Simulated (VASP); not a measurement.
# GaSb (sol2) (Imm2) in VASP: further runs

GaSb (sol2) is run at these levels: PBEsol; tasks: single point, relaxation of the atoms.

Everything below comes from runs of VASP 6.6.1. Logs are shortened: lines on timing, memory, paths and dates and some standing lists are left out, and cuts for length are marked.

### 1 The cell of the first run

Symmetry: Imm2, No. 44, orthorhombic system. The conventional cell has a = 4.319 Å, b = 4.365 Å, c = 6.086 Å, α = 90.00°, β = 90.00°, γ = 90.00°. Within 3.5 Å of Ga (site symmetry mm2) lie 4 Sb at 2.65 to 2.66 Å. Sb (site symmetry mm2) has 4 Ga at 2.65 to 2.66 Å within 3.5 Å.

### 2 Single point, PBEsol (strained cell)

File INCAR:

```
PREC = Accurate
ENCUT = 520
EDIFF = 1E-6
ISMEAR = 0
SIGMA = 0.1
LREAL = False
LASPH = True
NELM = 100
ALGO = Normal
ISIF = 2
LWAVE = False
LCHARG = False
GGA = PS
NBANDS = 16
```

File KPOINTS:

```
Automatic mesh
0
Gamma
  10 10 10
```

File POSCAR:

```
GaSb
1.0
    0.0160533188      3.0701738185      3.0432054747
    3.0701738185      0.0160533188      3.0432054747
    3.0862271372      3.0862271372     -0.0000000001
Ga Sb
1 1
Direct
    0.0007745189      0.0007745189     -0.0007745189
    0.2492254811      0.2492254811      0.2507745189
```

Potentials or basis: VASP PAW PBE potentials, release 64 (Ga_d, Sb).

Launch:

```bash
> cat potpaw_PBE.64/Ga_d/POTCAR potpaw_PBE.64/Sb/POTCAR > POTCAR
> mpirun -np 1 vasp_std > vasp.out
```

OUTCAR:

```text
PREC = Accurate
   ENCUT = 520
   EDIFF = 1E-6
   ISMEAR = 0
   LREAL = False
   LASPH = True
   NELM = 100
   ISIF = 2
   GGA = PS

 ion  position               nearest neighbor table
   1  0.001  0.001  0.999-   2 2.65   2 2.65   2 2.66   2 2.66
   2  0.249  0.249  0.251-   1 2.65   1 2.65   1 2.66   1 2.66

  LATTYP: Found a body centered orthorhombic cell.
 ALAT       =     4.3191786318
 B/A-ratio  =     1.0105125641
 C/A-ratio  =     1.4091593491

  Lattice vectors:

 A1 = (   3.0701738184,   0.0160533187,  -3.0432054748)
 A2 = (  -3.0701738185,  -0.0160533188,  -3.0432054747)
 A3 = (   0.0160533188,   3.0701738185,   3.0432054747)

Analysis of symmetry for initial positions (statically):
=====================================================================
 Subroutine PRICEL returns:
 Original cell was already a primitive cell.

 Routine SETGRP: Setting up the symmetry group for a
 body centered orthorhombic supercell.

 Subroutine GETGRP returns: Found  4 space group operations
 (whereof  4 operations were pure point group operations)
 out of a pool of  8 trial point group operations.

The static configuration has the point symmetry C_2v.

Analysis of symmetry for dynamics (positions and initial velocities):
=====================================================================
 Subroutine PRICEL returns:
 Original cell was already a primitive cell.

 Routine SETGRP: Setting up the symmetry group for a
 body centered orthorhombic supercell.

 Subroutine GETGRP returns: Found  4 space group operations
 (whereof  4 operations were pure point group operations)
 out of a pool of  8 trial point group operations.

The dynamic configuration has the point symmetry C_2v.

 Subroutine INISYM returns: Found  4 space group operations
 (whereof  4 operations are pure point group operations),
 and found     1 'primitive' translations

----------------------------------------------------------------------------------------

                                     Primitive cell

  volume of cell :      57.3687

  direct lattice vectors                    reciprocal lattice vectors
     0.016053319  3.070173818  3.043205475    -0.163713252  0.163713252  0.164300440
     3.070173818  0.016053319  3.043205475     0.163713252 -0.163713252  0.164300440
     3.086227137  3.086227137 -0.000000000     0.162010111  0.162010111 -0.164300440

  length of vectors
[... 81 lines left out ...]
   NELM   =    100;   NELMIN=  2; NELMDL= -5     # of ELM steps
   EDIFF  = 0.1E-05   stopping-criterion for ELM
   LREAL  =      F    real-space projection
   EDIFFG = 0.1E-04   stopping-criterion for IOM
   NSW    =      0    number of steps for IOM
   IBRION =     -1    ionic relax: 0-MD 1-quasi-New 2-CG
   NFREE  =      0    steps in history (QN), initial steepest desc. (CG)
   ISIF   =      2    stress and relaxation
   ISYM   =      2    0-nonsym 1-usesym 2-fastsym
   POTIM  = 0.5000    time-step for ionic-motion
   TEBEG  =    0.0;   TEEND  =   0.0 temperature during run
   PSTRESS=    0.0 pullay stress
   NELECT =      18.0000    total number of electrons
   NUPDOWN=      -1.0000    fix difference up-down
   EMIN   =  10.00;   EMAX   =-10.00  energy-range for DOS
   EFERMI =   0.00;   METHOD = LEGACY
   ISMEAR =     0;   SIGMA  =   0.10  broadening in eV -4-tet -1-fermi 0-gaus
   EFERMI_NEDOS =   21; number of points for ismear=-14 and -15
   IALGO  =     38    algorithm
   IMIX   =      4    mixing-type and parameters
     AMIX     =   0.40;   BMIX     =  1.00
     AMIX_MAG =   1.60;   BMIX_MAG =  1.00
  volume/ion in A,a.u.               =      28.68       193.57
  Fermi-wavevector in a.u.,A,eV,Ry     =   1.112433  2.102194 16.837309  1.237507
  Thomas-Fermi vector in A             =   2.249007
   LORBIT       =      0    0 simple, 1 ext, 2 COOP (PROOUT), +10 PAW based schemes
   GGA     = PS    functional components
   LHFCALC =     F    Hartree Fock is set to
   AEXX    =    0.0000 exact exchange contribution
   IVDW    =     0    specifies the selected vdW correction
   LEPSILON=     F    determine dielectric tensor
   LRPA    =     F    only Hartree local field effects (RPA)
 non-spin polarized calculation
 Gauss-broadening in eV      SIGMA  =   0.10
  energy-cutoff  :      520.00
  volume of cell :       57.37
 maximum number of plane-waves:      1566
   NGX = 17   NGY = 17   NGZ = 17

 number of electron      17.9999989 magnetization

 Free energy of the ion-electron system (eV)
  ---------------------------------------------------
  ext. energy  EPLUGINS =         0.00000000
  ---------------------------------------------------
  free energy    TOTEN  =        -8.15231987 eV

  energy without entropy =       -8.15215306  energy(sigma->0) =       -8.15223646

 E-fermi :   4.7605     XC(G=0):  -9.2578

 val. band max:        4.7517998884   @ k =   0.0000   0.0000   0.0000
 cond. band min:       5.0027282158   @ k =   0.5000   0.0000   0.0000
 fundamental gap:      0.2509283274
 Fermi energy:         4.7605193296

 k-point     1 :       0.0000    0.0000    0.0000
  band No.  band energies     occupation
      1     -10.2837      2.00000
      2     -10.2837      2.00000
      3     -10.2825      2.00000
      4     -10.2338      2.00000
      5     -10.2328      2.00000
      6      -6.7797      2.00000
[... 433 lines left out ...]
      3     -10.2642      2.00000
      4     -10.2426      2.00000
      5     -10.2296      2.00000
      6      -5.1575      2.00000
[... 8 lines left out ...]
     15      15.0023      0.00000
     16      15.1230      0.00000

 [... further k-points ...]

------------------------ aborting loop because EDIFF is reached ----------------------------------------

  FORCE on cell =-STRESS in cart. coord.  units (eV):
  Direction    XX          YY          ZZ          XY          YZ          ZX
  --------------------------------------------------------------------------------------
  -------------------------------------------------------------------------------------
  Total       -0.1068789     -0.1068789      0.0267812     -0.1432378      0.0000000      0.0000000
  in kB       -2.9848813     -2.9848813      0.7479376     -4.0003024      0.0000000      0.0000000
  external PRESSURE =      -1.7406084 kB  Pullay stress =       0.0000000 kB

 VOLUME and BASIS-vectors are now :
 -----------------------------------------------------------------------------
  energy-cutoff  :      520.00
  volume of cell :       57.37
      direct lattice vectors                 reciprocal lattice vectors
     0.016053319  3.070173818  3.043205475    -0.163713252  0.163713252  0.164300440
     3.070173818  0.016053319  3.043205475     0.163713252 -0.163713252  0.164300440
     3.086227137  3.086227137 -0.000000000     0.162010111  0.162010111 -0.164300440

 POSITION                                       TOTAL-FORCE (eV/Angst)
 -----------------------------------------------------------------------------------
      3.08623      3.08623      0.00471         0.000000      0.000000      0.000493
      1.54311      1.54311      1.51689        -0.000000     -0.000000     -0.000493
 -----------------------------------------------------------------------------------
    total drift:                                0.000002      0.000002      0.000053

  FREE ENERGIE OF THE ION-ELECTRON SYSTEM (eV)
  ---------------------------------------------------
  free  energy   TOTEN  =        -8.1523198654 eV

  energy  without entropy=       -8.1521530580  energy(sigma->0) =       -8.15223646
```

It took 40 s on 1 thread of Intel Xeon 6975P-C (Granite Rapids), shared host; peak memory 0.29 GiB.

Results:

```yaml
Free_energy: -8.1523 eV
Pressure: -0.2 GPa
```

Stress tensor (GPa, compression positive):
```
-0.30 -0.40  0.00
-0.40 -0.30  0.00
 0.00  0.00  0.07
```

Levels at points of the mesh, in eV from the Fermi level:
```tsv
k point	band 6	band 7	band 8	band 9	band 10	band 11	band 12	band 13
(0.00, 0.00, 0.00)	-11.54	-0.11	-0.09	-0.03	-0.01	2.67	2.69	2.76
(0.50, 0.00, 0.00)	-9.90	-6.43	-1.28	-1.18	0.24	3.61	3.68	6.24
(0.50, 0.50, 0.00)	-9.07	-6.85	-2.72	-2.61	0.73	1.09	8.58	8.63
(0.00, 0.00, 0.50)	-9.93	-6.44	-1.20	-1.16	0.34	3.67	3.70	6.30
(0.50, 0.00, 0.50)	-9.10	-6.89	-2.62	-2.61	0.81	1.13	8.58	8.59
```

Caveat: the cell differs from its parent crystal (strained cell); the PAW data sets were made with another functional, which shifts forces and pressure a little; spin-orbit coupling is left out, which moves the levels of the heavy elements.

### 3 Relaxation of the atoms, PBEsol (strained cell)

File INCAR:

```
PREC     = Accurate       # precision mode
ENCUT    = 520            # plane-wave cutoff, eV
EDIFF    = 1E-7           # SCF threshold, eV
ISMEAR   = 0              # smearing method
SIGMA    = 0.1            # smearing width, eV
LREAL    = F              # projectors in reciprocal space
LASPH    = T              # aspherical terms in the spheres
NELM     = 100            # most SCF steps
ALGO     = Normal         # electronic algorithm
ISIF     = 2              # what is computed and relaxed
LWAVE    = F              # write WAVECAR
LCHARG   = F              # write CHGCAR
GGA      = PS             # functional
IBRION   = 2              # ionic algorithm
NSW      = 60             # ionic steps
EDIFFG   = -0.002         # ionic threshold
```

File KPOINTS:

```
regular mesh
0
Gamma
  10 10 10
```

File POSCAR:

```
GaSb
1.0
    0.0160533188      3.0701738185      3.0432054747
    3.0701738185      0.0160533188      3.0432054747
    3.0862271372      3.0862271372      0.0000000000
Ga Sb
1 1
Direct
    0.0008514874      0.0008514874     -0.0008514874
    0.2491485126      0.2491485126      0.2508514874
```

Potentials or basis: VASP PAW PBE potentials, release 64 (Ga_d, Sb).

Launch:

```bash
> cat potpaw_PBE.64/Ga_d/POTCAR potpaw_PBE.64/Sb/POTCAR > POTCAR
> mpirun -np 1 vasp_std > vasp.out
```

It took 43 s on 1 thread of Intel Xeon 6975P-C (Granite Rapids), shared host; peak memory 0.29 GiB.

The run converged. Its results:

- Free energy: -8.1523 eV
- Energy gained by relaxing: 0.0 meV/atom
- Ionic steps: 2
- Pressure after relaxing: -0.2 GPa

Stress tensor (GPa, compression positive):
```
-0.30 -0.39  0.00
-0.39 -0.30  0.00
 0.00  0.00  0.08
```

Final structure:
```yaml
crystal:
  lattice:
    - [0.01605, 3.07017, 3.04321]
    - [3.07017, 0.01605, 3.04321]
    - [3.08623, 3.08623, 0.00000]
  atoms:
    - { symbol: Ga, position: [0.00080, 0.00080, 0.99920] }
    - { symbol: Sb, position: [0.24920, 0.24920, 0.25080] }
```

Levels at points of the mesh, in eV from the Fermi level:
| k point | band 7 | band 8 | band 9 | band 10 | band 11 | band 12 |
| --- | --- | --- | --- | --- | --- | --- |
| (0.00, 0.00, 0.00) | -0.11 | -0.09 | -0.03 | -0.01 | 2.67 | 2.69 |
| (0.50, 0.00, 0.00) | -6.43 | -1.28 | -1.18 | 0.24 | 3.61 | 3.68 |
| (0.50, 0.50, 0.00) | -6.85 | -2.72 | -2.61 | 0.73 | 1.09 | 8.58 |
| (0.00, 0.00, 0.50) | -6.44 | -1.20 | -1.16 | 0.34 | 3.67 | 3.70 |
| (0.50, 0.00, 0.50) | -6.89 | -2.62 | -2.61 | 0.81 | 1.13 | 8.58 |

Caveat: the cell differs from its parent crystal (strained cell); the PAW data sets were made with another functional, which shifts forces and pressure a little; spin-orbit coupling is left out, which moves the levels of the heavy elements.

### 4 Single point, PBEsol (strained cell)

File INCAR:

```
SYSTEM = GaSb
  PREC = Accurate
  ENCUT = 520
  EDIFF = 1E-6
  ISMEAR = 0
  SIGMA = 0.1
  LREAL = .FALSE.
  LASPH = .TRUE.
  NELM = 100
  ALGO = Normal
  ISIF = 2
  LWAVE = .FALSE.
  LCHARG = .TRUE.
  GGA = PS
  LELF = .TRUE.
  LVHAR = .TRUE.
  NBANDS = 16
```

File KPOINTS:

```
Automatic mesh
0
G
  10 10 10
  0 0 0
```

File POSCAR:

```
GaSb
1.0
    0.0176627102      3.0685644270      3.0465172708
    3.0685644270      0.0176627102      3.0465172708
    3.0862271372      3.0862271372      0.0000000000
Ga Sb
1 1
Direct
    0.0008514874      0.0008514874     -0.0008514874
    0.2491485126      0.2491485126      0.2508514874
```

Launch:

```bash
> cat potpaw_PBE.64/Ga_d/POTCAR potpaw_PBE.64/Sb/POTCAR > POTCAR
> mpirun -np 1 vasp_std > vasp.out
```

It took 41 s on 1 thread of Intel Xeon 6975P-C (Granite Rapids), shared host; peak memory 0.3 GiB.

The run converged. Its results:

| Quantity | Value |
| --- | --- |
| Free energy | -8.1523 eV |
| Pressure | -0.2 GPa |

Stress tensor (GPa, compression positive):
```
-0.28 -0.44  0.00
-0.44 -0.28  0.00
 0.00  0.00  0.03
```

Levels at points of the mesh, in eV from the Fermi level:
```csv
k point,band 6,band 7,band 8,band 9,band 10,band 11,band 12,band 13
"(0.00, 0.00, 0.00)",-11.54,-0.11,-0.09,-0.02,-0.01,2.67,2.70,2.76
"(0.50, 0.00, 0.00)",-9.89,-6.43,-1.28,-1.19,0.24,3.61,3.68,6.24
"(0.50, 0.50, 0.00)",-9.07,-6.85,-2.72,-2.60,0.74,1.10,8.57,8.63
"(0.00, 0.00, 0.50)",-9.94,-6.44,-1.19,-1.17,0.34,3.68,3.69,6.30
"(0.50, 0.00, 0.50)",-9.10,-6.88,-2.62,-2.61,0.81,1.13,8.58,8.59
```

Caveat: the cell differs from its parent crystal (strained cell); the PAW data sets were made with another functional, which shifts forces and pressure a little; spin-orbit coupling is left out, which moves the levels of the heavy elements.

### 5 Relaxation of the atoms, PBEsol (strained cell)

File INCAR:

```
SYSTEM = GaSb
  PREC = Accurate
  ENCUT = 520
  EDIFF = 1E-7
  ISMEAR = 0
  SIGMA = 0.1
  LREAL = .False.
  LASPH = .True.
  NELM = 100
  ALGO = Normal
  ISIF = 2
  LWAVE = .False.
  LCHARG = .False.
  GGA = PS
  IBRION = 2
  NSW = 60
  EDIFFG = -0.002
```

File KPOINTS:

```
Automatic mesh
0
Gamma
  10 10 10
  0 0 0
```

File POSCAR:

```
GaSb
1.0
    0.0176627102      3.0685644270      3.0465172708
    3.0685644270      0.0176627102      3.0465172708
    3.0862271372      3.0862271372      0.0000000000
Ga Sb
1 1
Direct
    0.0009194264      0.0009194264     -0.0009194264
    0.2490805736      0.2490805736      0.2509194264
```

Launch:

```bash
> cat potpaw_PBE.64/Ga_d/POTCAR potpaw_PBE.64/Sb/POTCAR > POTCAR
> mpirun -np 1 vasp_std > vasp.out
```

Wall time 47 s (1 thread of Intel Xeon 6975P-C (Granite Rapids), shared host); peak memory 0.29 GiB.

It converged, with:

```yaml
Free_energy: -8.1523 eV
Energy_gained_by_relaxing: 0.0 meV/atom
Ionic_steps: 2
Pressure_after_relaxing: -0.2 GPa
```

Stress tensor (GPa, compression positive):
```
-0.28 -0.43  0.00
-0.43 -0.28  0.00
 0.00  0.00  0.03
```

Final structure:
```
Ga Sb
1.0
     0.01766    3.06856    3.04652
     3.06856    0.01766    3.04652
     3.08623    3.08623    0.00000
Ga Sb
1 1
Cartesian
  3.0862 3.0862 0.0053
  1.5431 1.5431 1.5179
```

Levels at points of the mesh, in eV from the Fermi level:
| k point | band 7 | band 8 | band 9 | band 10 | band 11 | band 12 |
| --- | --- | --- | --- | --- | --- | --- |
| (0.00, 0.00, 0.00) | -0.11 | -0.09 | -0.02 | -0.01 | 2.67 | 2.70 |
| (0.50, 0.00, 0.00) | -6.43 | -1.28 | -1.19 | 0.24 | 3.61 | 3.68 |
| (0.50, 0.50, 0.00) | -6.85 | -2.72 | -2.60 | 0.74 | 1.10 | 8.57 |
| (0.00, 0.00, 0.50) | -6.44 | -1.19 | -1.17 | 0.34 | 3.68 | 3.69 |
| (0.50, 0.00, 0.50) | -6.88 | -2.62 | -2.61 | 0.81 | 1.13 | 8.58 |

Caveat: the cell differs from its parent crystal (strained cell); the PAW data sets were made with another functional, which shifts forces and pressure a little; spin-orbit coupling is left out, which moves the levels of the heavy elements.

### 6 The runs side by side

| task | cell | pressure (GPa) |
| --- | --- | --- |
| single point | a = 4.323, b = 4.323, c = 4.365 Å, angles 59.7, 59.7, 59.9°, 2 atoms | -0.2 |
| relaxation of the atoms | atoms relaxed from a = 4.323, b = 4.323, c = 4.365 Å, angles 59.7, 59.7, 59.9°, 2 atoms | -0.2 |
| single point | a = 4.324, b = 4.324, c = 4.365 Å, angles 59.7, 59.7, 59.9°, 2 atoms | -0.2 |
| relaxation of the atoms | atoms relaxed from a = 4.324, b = 4.324, c = 4.365 Å, angles 59.7, 59.7, 59.9°, 2 atoms | -0.2 |

Alike in all rows: level PBEsol; potentials or basis VASP PAW PBE potentials, release 64 (Ga_d, Sb); no spin polarisation; k mesh 10 × 10 × 10; cutoff (eV) 520; smearing gaussian 0.1 eV.

Caveats: the PAW data sets were made with another functional, which shifts forces and pressure a little; spin-orbit coupling is left out, which moves the levels of the heavy elements.

Total energies depend on the potentials used, so only differences within one code and one set of settings carry meaning.
